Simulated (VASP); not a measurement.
# CdS (Fm-3m) in VASP: notebook

The runs below take CdS through relaxation of cell and atoms, with PBE+D4, PBEsol+D3(BJ), PBEsol+D4, RPBE+D3(BJ).

Program: VASP 6.6.1. These are calculated values, not measurements. Logs are shortened: lines on timing, memory, paths and dates and some standing lists are left out, and cuts for length are marked.

### Step 1. The cell of the first run

Symmetry: Fm-3m, No. 225, cubic system. Conventional cell: a = 5.506 Å, b = 5.506 Å, c = 5.506 Å, α = 90.00°, β = 90.00°, γ = 90.00°. Within 3.6 Å of Cd (site symmetry m-3m) lie 6 S at 2.75 Å. S (site symmetry m-3m) has 6 Cd at 2.75 Å within 3.6 Å.

### Step 2. Relaxation of cell and atoms, PBE+D4

Contents of INCAR:

```
SYSTEM = CdS
PREC = Accurate
ENCUT = 600
EDIFF = 1E-6
ISMEAR = -1
SIGMA = 0.05
LREAL = .FALSE.
LASPH = .TRUE.
NELM = 100
ALGO = Normal
ISIF = 3
LWAVE = .FALSE.
LCHARG = .FALSE.
GGA = PE
IVDW = 13
IBRION = 2
NSW = 60
EDIFFG = -0.01
```

Contents of KPOINTS:

```
Automatic mesh
0
G
  8 8 8
  0 0 0
```

Contents of POSCAR:

```
CdS
1.0
    0.0000000000      2.7532440000      2.7532440000
    2.7532440000      0.0000000000      2.7532440000
    2.7532440000      2.7532440000      0.0000000000
Cd S
1 1
Direct
    0.0000000000      0.0000000000      0.0000000000
    0.5000000000      0.5000000000      0.5000000000
```

Potentials or basis: VASP PAW PBE potentials, release 64 (Cd, S).

Command:

```console
$ cat potpaw_PBE.64/Cd/POTCAR potpaw_PBE.64/S/POTCAR > POTCAR
$ mpirun -np 1 vasp_std > vasp.out
```

OUTCAR:

```text
SYSTEM = CdS
   PREC = Accurate
   ENCUT = 600
   EDIFF = 1E-6
   ISMEAR = -1
   LREAL = .FALSE.
   LASPH = .TRUE.
   NELM = 100
   ISIF = 3
   GGA = PE
   IVDW = 13
   IBRION = 2
   NSW = 60
   EDIFFG = -0.01

 ion  position               nearest neighbor table
   1  0.000  0.000  0.000-   2 2.75   2 2.75   2 2.75   2 2.75   2 2.75   2 2.75
   2  0.500  0.500  0.500-   1 2.75   1 2.75   1 2.75   1 2.75   1 2.75   1 2.75

  LATTYP: Found a face centered cubic cell.
 ALAT       =     5.5064880000

  Lattice vectors:

 A1 = (   0.0000000000,   2.7532440000,   2.7532440000)
 A2 = (   2.7532440000,   0.0000000000,   2.7532440000)
 A3 = (   2.7532440000,   2.7532440000,   0.0000000000)

Analysis of symmetry for initial positions (statically):
=====================================================================
 Subroutine PRICEL returns:
 Original cell was already a primitive cell.

 Routine SETGRP: Setting up the symmetry group for a
 face centered cubic supercell.

 Subroutine GETGRP returns: Found 48 space group operations
[... 9 lines left out ...]

 Routine SETGRP: Setting up the symmetry group for a
 face centered cubic supercell.

 Subroutine GETGRP returns: Found 48 space group operations
[... 11 lines left out ...]
                                     Primitive cell

  volume of cell :      41.7411

  direct lattice vectors                    reciprocal lattice vectors
     0.000000000  2.753244000  2.753244000    -0.181603955  0.181603955  0.181603955
     2.753244000  0.000000000  2.753244000     0.181603955 -0.181603955  0.181603955
     2.753244000  2.753244000  0.000000000     0.181603955  0.181603955 -0.181603955

  length of vectors
     3.893675005  3.893675005  3.893675005     0.314547277  0.314547277  0.314547277

  position of ions in fractional coordinates (direct lattice)
     0.000000000  0.000000000  0.000000000
     0.500000000  0.500000000  0.500000000

  ion indices of the primitive-cell ions
   primitive index   ion index
                 1           1
                 2           2

----------------------------------------------------------------------------------------

 KPOINTS: Automatic mesh

Automatic generation of k-mesh.
 Grid dimensions read from file:
 generate k-points for:    8    8    8

 Generating k-lattice:

  Cartesian coordinates                     Fractional coordinates (reciprocal lattice)
    -0.022700494  0.022700494  0.022700494     0.125000000  0.000000000  0.000000000
     0.022700494 -0.022700494  0.022700494     0.000000000  0.125000000  0.000000000
     0.022700494  0.022700494 -0.022700494     0.000000000  0.000000000  0.125000000

  Length of vectors
     0.039318410  0.039318410  0.039318410

[... 47 lines left out ...]
   ISPIN  =      1    spin polarized calculation?
   LNONCOLLINEAR =      F non collinear calculations
   LSORBIT =      F    spin-orbit coupling
   LASPH  =      T    aspherical Exc in radial PAW
   ENCUT  =  600.0 eV  44.10 Ry    6.64 a.u.   7.78  7.78  7.78*2*pi/ulx,y,z
   NELM   =    100;   NELMIN=  2; NELMDL= -5     # of ELM steps
   EDIFF  = 0.1E-05   stopping-criterion for ELM
   LREAL  =      F    real-space projection
   EDIFFG = -.1E-01   stopping-criterion for IOM
   NSW    =     60    number of steps for IOM
   IBRION =      2    ionic relax: 0-MD 1-quasi-New 2-CG
   NFREE  =      1    steps in history (QN), initial steepest desc. (CG)
   ISIF   =      3    stress and relaxation
   ISYM   =      2    0-nonsym 1-usesym 2-fastsym
   POTIM  = 0.5000    time-step for ionic-motion
   TEBEG  =    0.0;   TEEND  =   0.0 temperature during run
   PSTRESS=    0.0 pullay stress
   NELECT =      18.0000    total number of electrons
   NUPDOWN=      -1.0000    fix difference up-down
   EMIN   =  10.00;   EMAX   =-10.00  energy-range for DOS
   EFERMI =   0.00;   METHOD = LEGACY
   ISMEAR =    -1;   SIGMA  =   0.05  broadening in eV -4-tet -1-fermi 0-gaus
   EFERMI_NEDOS =   21; number of points for ismear=-14 and -15
   IALGO  =     38    algorithm
   IMIX   =      4    mixing-type and parameters
     AMIX     =   0.40;   BMIX     =  1.00
     AMIX_MAG =   1.60;   BMIX_MAG =  1.00
  volume/ion in A,a.u.               =      20.87       140.84
  Fermi-wavevector in a.u.,A,eV,Ry     =   1.236833  2.337275 20.813583  1.529755
  Thomas-Fermi vector in A             =   2.371425
   LORBIT       =      0    0 simple, 1 ext, 2 COOP (PROOUT), +10 PAW based schemes
   GGA     = PE    functional components
   LHFCALC =     F    Hartree Fock is set to
   AEXX    =    0.0000 exact exchange contribution
   IVDW    =    13    specifies the selected vdW correction
   LEPSILON=     F    determine dielectric tensor
   LRPA    =     F    only Hartree local field effects (RPA)
 conjugate gradient relaxation of ions
 non-spin polarized calculation
  energy-cutoff  :      600.00
  volume of cell :       41.74
 maximum number of plane-waves:      1411
   NGX = 15   NGY = 15   NGZ = 15

--------------------------------------- Ionic step        1  -------------------------------------------

 number of electron      17.9999999 magnetization

 Free energy of the ion-electron system (eV)
  ---------------------------------------------------
  ext. energy  EPLUGINS =         0.00000000
  ---------------------------------------------------
  free energy    TOTEN  =        -5.87680962 eV

  energy without entropy =       -5.87575578  energy(sigma->0) =       -5.87628270

------------------------ aborting loop because EDIFF is reached ----------------------------------------

  DFT-D4 for vdW energy calculation

  Edisp (eV):   -0.75538
[... 71 lines left out ...]
--------------------------------------- Ionic step        3  -------------------------------------------

 number of electron      17.9999998 magnetization

 Free energy of the ion-electron system (eV)
  ---------------------------------------------------
  ext. energy  EPLUGINS =         0.00000000
  ---------------------------------------------------
  free energy    TOTEN  =        -5.86257429 eV

  energy without entropy =       -5.86155420  energy(sigma->0) =       -5.86206424

 E-fermi :   3.2982     XC(G=0): -10.5009

 val. band max:        3.1070941725   @ k =   0.5000   0.0000   0.0000
 cond. band min:       3.3610057683   @ k =   0.5000   0.5000   0.0000
 fundamental gap:      0.2539115959
 Fermi energy:         3.2981661500

 k-point     1 :       0.0000    0.0000    0.0000
  band No.  band energies     occupation
      1      -9.8337      2.00000
      2      -4.5480      2.00000
      3      -4.5480      2.00000
      4      -4.5476      2.00000
      5      -4.5476      2.00000
      6      -4.5476      2.00000
      7       2.3241      2.00000
      8       2.3241      2.00000
      9       2.3241      2.00000
     10       4.1186      0.00000
     11      12.3474      0.00000
     12      12.3474      0.00000
     13      12.3474      0.00000
[... 354 lines left out ...]
  band No.  band energies     occupation
      1      -8.6932      2.00000
      2      -4.7935      2.00000
      3      -4.6595      2.00000
      4      -4.6061      2.00000
      5      -4.3179      2.00000
      6      -4.2196      2.00000
      7      -1.4500      2.00000
      8       1.2259      2.00000
      9       2.1301      2.00000
     10       7.1026      0.00000
     11       8.2248      0.00000
     12      10.5363      0.00000
     13      11.2819      0.00000

 [... further k-points ...]

------------------------ aborting loop because EDIFF is reached ----------------------------------------

  DFT-D4 for vdW energy calculation

  Edisp (eV):   -0.78502
[... 25 lines left out ...]
  FREE ENERGIE OF THE ION-ELECTRON SYSTEM (eV)
  ---------------------------------------------------
  free  energy   TOTEN  =        -6.6475915418 eV

  energy  without entropy=       -6.6465714503  energy(sigma->0) =       -6.64708150

 reached required accuracy - stopping structural energy minimisation
```

Wall time 31 s (1 thread of Intel Xeon Platinum 8488C (Sapphire Rapids), shared host); peak memory 0.19 GiB.

What came out:

| Property | Result |
| --- | --- |
| Free energy | -6.6476 eV |
| Relaxed volume | 20.06 Å³/atom |
| Relaxed cell | a = 3.842 Å, b = 3.842 Å, c = 3.842 Å, α = 60.00°, β = 60.00°, γ = 60.00° |
| Space group after relaxing (to 0.05 Å) | Fm-3m (No. 225) |
| Energy gained by relaxing | 7.7 meV/atom |
| Ionic steps | 3 |
| Pressure after relaxing | 0.0 GPa |
| Band gap on the k mesh | 0.25 eV, indirect (least direct gap 1.79 eV) |
| Dispersion energy per atom | -0.393 eV |

The path:
| step | energy change (eV) | largest force (eV/Å) | pressure (GPa) | volume (Å³) |
| --- | --- | --- | --- | --- |
| 1 | 0.0000 | 0.0000 | -2.92 | 41.74 |
| 2 | -0.0129 | 0.0000 | 1.32 | 39.48 |
| 3 | -0.0154 | 0.0000 | -0.03 | 40.11 |

Final structure:
```cif
data_structure
_symmetry_space_group_name_H-M 'P 1'
_symmetry_Int_Tables_number 1
_cell_length_a 3.8423
_cell_length_b 3.8423
_cell_length_c 3.8423
_cell_angle_alpha 60.000
_cell_angle_beta 60.000
_cell_angle_gamma 60.000
_cell_volume 40.11
loop_
_atom_site_label
_atom_site_type_symbol
_atom_site_fract_x
_atom_site_fract_y
_atom_site_fract_z
_atom_site_occupancy
Cd1 Cd 0.00000 0.00000 0.00000 1
S1 S 0.50000 0.50000 0.50000 1
```

(Part 1 of 2 ends here.)
